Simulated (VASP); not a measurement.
# NaScSe2 (P1) in VASP: relaxation of cell and atoms with PBEsol

Aim: the relaxation of cell and atoms of NaScSe2 with PBEsol.

All numbers are computed with VASP 6.6.1; they aren't measurements. Logs are shortened: lines on timing, memory, paths and dates and some standing lists are left out, and cuts for length are marked.

**1. The cell of the first run**

The typed cell holds 8 atoms: a = 3.809 Å, b = 5.562 Å, c = 8.446 Å, α = 90.96°, β = 90.63°, γ = 91.13°.

**2. Relaxation of cell and atoms, PBEsol**

Input file INCAR:

```
  ALGO = Normal
  EDIFF = 1E-6
  EDIFFG = -0.01
  ENCUT = 600
  GGA = PS
  IBRION = 2
  ISIF = 3
  ISMEAR = -1
  LASPH = T
  LCHARG = F
  LREAL = F
  LWAVE = F
  NELM = 60
  NSW = 100
  PREC = Accurate
  SIGMA = 0.05
```

Input file KPOINTS:

```
k-points
0
Gamma
  4 4 2
```

Input file POSCAR:

```
NaScSe2
1.0
    3.8092167947     -0.0379780691     -0.0212916079
   -0.0546402780      5.5611774144     -0.0466258336
   -0.0465357855     -0.0708312945      8.4459827397
Na Se Sc
2 4 2
Direct
    0.0090367937     -0.0012743909      0.8888402129
    0.5201411035      0.4699644245      0.0989253685
   -0.0074001440      0.4902250017      0.8355682882
    0.5042032255      0.0015289440      0.1743545667
    0.0108198039      0.5235649880      0.3984244287
    0.4695161436     -0.0014196744      0.5779572016
    0.0218638271      0.0219851620      0.3580499273
    0.4840653905      0.5360059907      0.6199423343
```

Potentials or basis: VASP PAW PBE potentials, release 64 (Na_pv, Se, Sc_sv).

On the command line:

```console
cat potpaw_PBE.64/Na_pv/POTCAR potpaw_PBE.64/Se/POTCAR potpaw_PBE.64/Sc_sv/POTCAR > POTCAR
mpirun -np 1 vasp_std > vasp.out
```

OUTCAR:

```text
EDIFF = 1E-6
   EDIFFG = -0.01
   ENCUT = 600
   GGA = PS
   IBRION = 2
   ISIF = 3
   ISMEAR = -1
   LASPH = T
   LREAL = F
   NELM = 60
   NSW = 100
   PREC = Accurate

 ion  position               nearest neighbor table
   1  0.009  0.999  0.889-   3 2.78
   2  0.520  0.470  0.099-   4 2.69
   3  0.993  0.490  0.836-   8 2.64   8 2.66   1 2.78
   4  0.504  0.002  0.174-   7 2.42   7 2.50   2 2.69
   5  0.011  0.524  0.398-   8 2.58   8 2.76   7 2.80   7 2.81
   6  0.470  0.999  0.578-   7 2.51   8 2.60   7 2.82   8 3.00
   7  0.022  0.022  0.358-   4 2.42   4 2.50   6 2.51   5 2.80   5 2.81   6 2.82
   8  0.484  0.536  0.620-   5 2.58   6 2.60   3 2.64   3 2.66   5 2.76   6 3.00

  LATTYP: Found a triclinic cell.
 ALAT       =     5.5616412832
 B/A-ratio  =     1.8322625512
 C/A-ratio  =     0.6849534910
 COS(alpha) =     0.0016471770
 COS(beta)  =     0.0197455539
 COS(gamma) =     0.5596270355

  Lattice vectors:

 A1 = (  -0.0546402780,   5.5611774144,  -0.0466258336)
 A2 = (  -0.0081044925,   5.6320087089,  -8.4926085733)
 A3 = (  -3.8092167947,   0.0379780691,   0.0212916079)

Analysis of symmetry for initial positions (statically):
=====================================================================
 Subroutine PRICEL returns:
 Original cell was already a primitive cell.

 Routine SETGRP: Setting up the symmetry group for a
 triclinic supercell.

 Subroutine GETGRP returns: Found  1 space group operations
 (whereof  1 operations were pure point group operations)
 out of a pool of  2 trial point group operations.

The static configuration has the point symmetry C_1 .

Analysis of symmetry for dynamics (positions and initial velocities):
=====================================================================
 Subroutine PRICEL returns:
 Original cell was already a primitive cell.

 Routine SETGRP: Setting up the symmetry group for a
 triclinic supercell.

 Subroutine GETGRP returns: Found  1 space group operations
 (whereof  1 operations were pure point group operations)
 out of a pool of  2 trial point group operations.

The dynamic configuration has the point symmetry C_1 .

 Subroutine INISYM returns: Found  1 space group operations
 (whereof  1 operations are pure point group operations),
 and found     1 'primitive' translations

----------------------------------------------------------------------------------------

                                     Primitive cell

  volume of cell :     178.8816

  direct lattice vectors                    reciprocal lattice vectors
     3.809216795 -0.037978069 -0.021291608     0.262555207  0.002591997  0.001468368
    -0.054640278  5.561177414 -0.046625834     0.001801584  0.179848466  0.001518206
    -0.046535786 -0.070831295  8.445982740     0.000671825  0.000999383  0.118411567

  length of vectors
     3.809465613  5.561641283  8.446407940     0.262572107  0.179863897  0.118417690

  position of ions in fractional coordinates (direct lattice)
     0.009036794  0.998725609  0.888840213
     0.520141104  0.469964424  0.098925368
     0.992599856  0.490225002  0.835568288
     0.504203225  0.001528944  0.174354567
     0.010819804  0.523564988  0.398424429
     0.469516144  0.998580326  0.577957202
     0.021863827  0.021985162  0.358049927
     0.484065390  0.536005991  0.619942334

  ion indices of the primitive-cell ions
   primitive index   ion index
                 1           1
                 2           2
                 3           3
                 4           4
                 5           5
                 6           6
                 7           7
                 8           8

----------------------------------------------------------------------------------------

 KPOINTS: k-points

Automatic generation of k-mesh.
 Grid dimensions read from file:
 generate k-points for:    4    4    2

 Generating k-lattice:

  Cartesian coordinates                     Fractional coordinates (reciprocal lattice)
     0.065638802  0.000647999  0.000367092     0.250000000 -0.000000000 -0.000000000
     0.000450396  0.044962116  0.000379551     0.000000000  0.250000000 -0.000000000
     0.000335913  0.000499692  0.059205784    -0.000000000 -0.000000000  0.500000000

  Length of vectors
     0.065643027  0.044965974  0.059208845

  Shift w.r.t. Gamma in fractional coordinates (k-lattice)
     0.000000000  0.000000000  0.000000000

 Subroutine IBZKPT returns following result:
 ===========================================

 Found     20 irreducible k-points:

 Following reciprocal coordinates:
            Coordinates               Weight
  0.000000  0.000000  0.000000      1.000000
  0.250000  0.000000  0.000000      2.000000
  0.500000  0.000000  0.000000      1.000000
  0.000000  0.250000  0.000000      2.000000
  0.250000  0.250000  0.000000      2.000000
  0.500000  0.250000  0.000000      2.000000
[... 12 lines left out ...]
  0.250000  0.500000  0.500000      2.000000
  0.500000  0.500000  0.500000      1.000000
   k-points           NKPTS =     20   k-points in BZ     NKDIM =     20   number of bands    NBANDS=     36
   number of dos      NEDOS =    301   number of ions     NIONS =      8
   total plane-waves  NPLWV = 100800
   dimension x,y,z NGX =    30 NGY =   48 NGZ =   70
   dimension x,y,z NGXF=    60 NGYF=   96 NGZF=  140
   ions per type =               2   4   2
   NGX,Y,Z   is equivalent  to a cutoff of  13.09, 14.35, 13.78 a.u.
   NGXF,Y,Z  is equivalent  to a cutoff of  26.18, 28.70, 27.56 a.u.
 SYSTEM =  unknown system
   PREC   = accura    normal or accurate (medium, high low for compatibility)
   ISTART =      0    job   : 0-new  1-cont  2-samecut
   ICHARG =      2    charge: 1-file 2-atom 10-const
   ISPIN  =      1    spin polarized calculation?
   LNONCOLLINEAR =      F non collinear calculations
   LSORBIT =      F    spin-orbit coupling
   LASPH  =      T    aspherical Exc in radial PAW
   ENCUT  =  600.0 eV  44.10 Ry    6.64 a.u.   7.61 11.11 16.87*2*pi/ulx,y,z
   NELM   =     60;   NELMIN=  2; NELMDL= -5     # of ELM steps
   EDIFF  = 0.1E-05   stopping-criterion for ELM
   LREAL  =      F    real-space projection
   EDIFFG = -.1E-01   stopping-criterion for IOM
   NSW    =    100    number of steps for IOM
   IBRION =      2    ionic relax: 0-MD 1-quasi-New 2-CG
   NFREE  =      1    steps in history (QN), initial steepest desc. (CG)
   ISIF   =      3    stress and relaxation
   ISYM   =      2    0-nonsym 1-usesym 2-fastsym
   POTIM  = 0.5000    time-step for ionic-motion
   TEBEG  =    0.0;   TEEND  =   0.0 temperature during run
   PSTRESS=    0.0 pullay stress
   NELECT =      60.0000    total number of electrons
   NUPDOWN=      -1.0000    fix difference up-down
   EMIN   =  10.00;   EMAX   =-10.00  energy-range for DOS
   EFERMI =   0.00;   METHOD = LEGACY
   ISMEAR =    -1;   SIGMA  =   0.05  broadening in eV -4-tet -1-fermi 0-gaus
   EFERMI_NEDOS =   21; number of points for ismear=-14 and -15
   IALGO  =     38    algorithm
   IMIX   =      4    mixing-type and parameters
     AMIX     =   0.40;   BMIX     =  1.00
     AMIX_MAG =   1.60;   BMIX_MAG =  1.00
  volume/ion in A,a.u.               =      22.36       150.89
  Fermi-wavevector in a.u.,A,eV,Ry     =   1.137461  2.149490 17.603468  1.293818
  Thomas-Fermi vector in A             =   2.274166
   LORBIT       =      0    0 simple, 1 ext, 2 COOP (PROOUT), +10 PAW based schemes
   GGA     = PS    functional components
   LHFCALC =     F    Hartree Fock is set to
   AEXX    =    0.0000 exact exchange contribution
   IVDW    =     0    specifies the selected vdW correction
   LEPSILON=     F    determine dielectric tensor
   LRPA    =     F    only Hartree local field effects (RPA)
 conjugate gradient relaxation of ions
 non-spin polarized calculation
  energy-cutoff  :      600.00
  volume of cell :      178.88
 maximum number of plane-waves:      6001
   NGX = 15   NGY = 23   NGZ = 33

--------------------------------------- Ionic step        1  -------------------------------------------

 number of electron      60.0000006 magnetization

 Free energy of the ion-electron system (eV)
  ---------------------------------------------------
  ext. energy  EPLUGINS =         0.00000000
  ---------------------------------------------------
  free energy    TOTEN  =       -43.18691370 eV

  energy without entropy =      -43.18691351  energy(sigma->0) =      -43.18691361

------------------------ aborting loop because EDIFF is reached ----------------------------------------

  FORCE on cell =-STRESS in cart. coord.  units (eV):
  Direction    XX          YY          ZZ          XY          YZ          ZX
  --------------------------------------------------------------------------------------
  -------------------------------------------------------------------------------------
  Total        5.6918880      0.7871289      4.9873519      0.5268699      0.5385448      1.5635636
  in kB       50.9801563      7.0500250     44.6698844      4.7189805      4.8235484     14.0042661
  external PRESSURE =      34.2333552 kB  Pullay stress =       0.0000000 kB
[... 107 lines left out ...]
  FREE ENERGIE OF THE ION-ELECTRON SYSTEM (eV)
  ---------------------------------------------------
  free  energy   TOTEN  =       -43.5610063975 eV

  energy  without entropy=      -43.5610061016  energy(sigma->0) =      -43.56100625

[... ionic steps 4 to 20 ...]

--------------------------------------- Ionic step       21  -------------------------------------------

 number of electron      60.0000004 magnetization

------------------------ aborting loop because EDIFF is reached ----------------------------------------

  FORCE on cell =-STRESS in cart. coord.  units (eV):
  Direction    XX          YY          ZZ          XY          YZ          ZX
  --------------------------------------------------------------------------------------
  -------------------------------------------------------------------------------------
  Total       -0.0146198      0.0004745     -0.0138457     -0.0059330      0.0146701      0.0110637
  in kB       -0.1298576      0.0042143     -0.1229812     -0.0526984      0.1303041      0.0982714
  external PRESSURE =      -0.0828748 kB  Pullay stress =       0.0000000 kB
[... 69 lines left out ...]
  energy  without entropy=      -43.7715694381  energy(sigma->0) =      -43.77157056

--------------------------------------- Ionic step       23  -------------------------------------------

 number of electron      60.0000005 magnetization

 Free energy of the ion-electron system (eV)
  ---------------------------------------------------
  ext. energy  EPLUGINS =         0.00000000
  ---------------------------------------------------
  free energy    TOTEN  =       -43.77162477 eV

  energy without entropy =      -43.77162253  energy(sigma->0) =      -43.77162365

 E-fermi :   3.2892     XC(G=0):  -9.4359

 val. band max:        2.7616992356   @ k =   0.0000   0.0000   0.0000
 cond. band min:       3.8533927533   @ k =   0.5000   0.0000   0.0000
 fundamental gap:      1.0916935177
 Fermi energy:         3.2891734634

 k-point     1 :       0.0000    0.0000    0.0000
  band No.  band energies     occupation
      1     -46.6891      2.00000
      2     -46.6855      2.00000
      3     -25.4669      2.00000
      4     -25.4400      2.00000
      5     -25.3884      2.00000
      6     -25.3732      2.00000
[... 804 lines left out ...]
  FREE ENERGIE OF THE ION-ELECTRON SYSTEM (eV)
  ---------------------------------------------------
  free  energy   TOTEN  =       -43.7716247714 eV

  energy  without entropy=      -43.7716225303  energy(sigma->0) =      -43.77162365

 reached required accuracy - stopping structural energy minimisation
```

It took 47 min on 1 thread of Intel Xeon 8259CL, shared host; peak memory 0.42 GiB.

Results:

- Free energy: -43.7716 eV
- Relaxed volume: 22.55 Å³/atom
- Relaxed cell: a = 3.867 Å, b = 5.536 Å, c = 8.426 Å, α = 90.03°, β = 90.00°, γ = 90.00°
- Space group after relaxing (to 0.1 Å): Pmmn (No. 59)
- Energy gained by relaxing: 73.1 meV/atom
- Ionic steps: 23
- Pressure after relaxing: 0.0 GPa
- Largest force after relaxing: 0.008 eV/Å
- Band gap on the k mesh: 1.09 eV (least direct gap 1.16 eV)

Forces in eV/Å, atoms in the order of the input:
```
Na  -0.008  0.000 -0.002
Na   0.000 -0.001  0.003
Se  -0.001  0.000  0.005
Se   0.001  0.003 -0.006
Se   0.004  0.003  0.002
Se   0.000  0.000  0.005
Sc   0.004 -0.002 -0.005
Sc  -0.002 -0.003 -0.002
```

Step by step:
```
step  energy change (eV)  largest force (eV/Å)  pressure (GPa)  volume (Å³)
   1              0.0000                2.1827            3.42       178.88
   2             -0.3662                0.5792           -2.32       191.47
   3             -0.3741                0.6019           -1.69       189.69
   4             -0.4844                0.4316           -0.73       185.11
   5             -0.5241                0.2916            0.54       180.35
   6             -0.5483                0.1555            0.06       181.19
   7             -0.5523                0.2240           -0.21       181.70
   8             -0.5614                0.1626            0.01       180.88
   9             -0.5681                0.1817            0.43       179.35
  10             -0.5736                0.1299            0.13       179.93
  11             -0.5757                0.1068           -0.16       180.55
  12             -0.5784                0.0854           -0.06       180.26
  13             -0.5806                0.0920            0.08       179.79
  14             -0.5807                0.0941            0.12       179.67
  15             -0.5822                0.0693            0.01       180.04
  16             -0.5830                0.0436           -0.12       180.51
  17             -0.5839                0.0324            0.07       180.05
  18             -0.5839                0.0343            0.09       179.99
  19             -0.5844                0.0336            0.01       180.27
  20             -0.5845                0.0353           -0.01       180.35
  21             -0.5847                0.0134           -0.01       180.38
  22             -0.5847                0.0148            0.00       180.38
  23             -0.5847                0.0077           -0.02       180.40
```

Final structure:
```
Na Se Sc
1.0
     3.86719    0.00079   -0.00047
    -0.00103    5.53632   -0.00261
     0.00082   -0.00041    8.42618
Na Se Sc
2 4 2
Direct
  0.00356 0.00520 0.88492
  0.50135 0.50485 0.10308
  0.00128 0.50518 0.83194
  0.50135 0.00475 0.15612
  0.00097 0.50490 0.39115
  0.50137 0.00518 0.59678
  0.00103 0.00506 0.36795
  0.50134 0.50545 0.62013
```

Caveat: the PAW data sets were made with another functional, which shifts forces and pressure a little. A k mesh can miss the band edges.
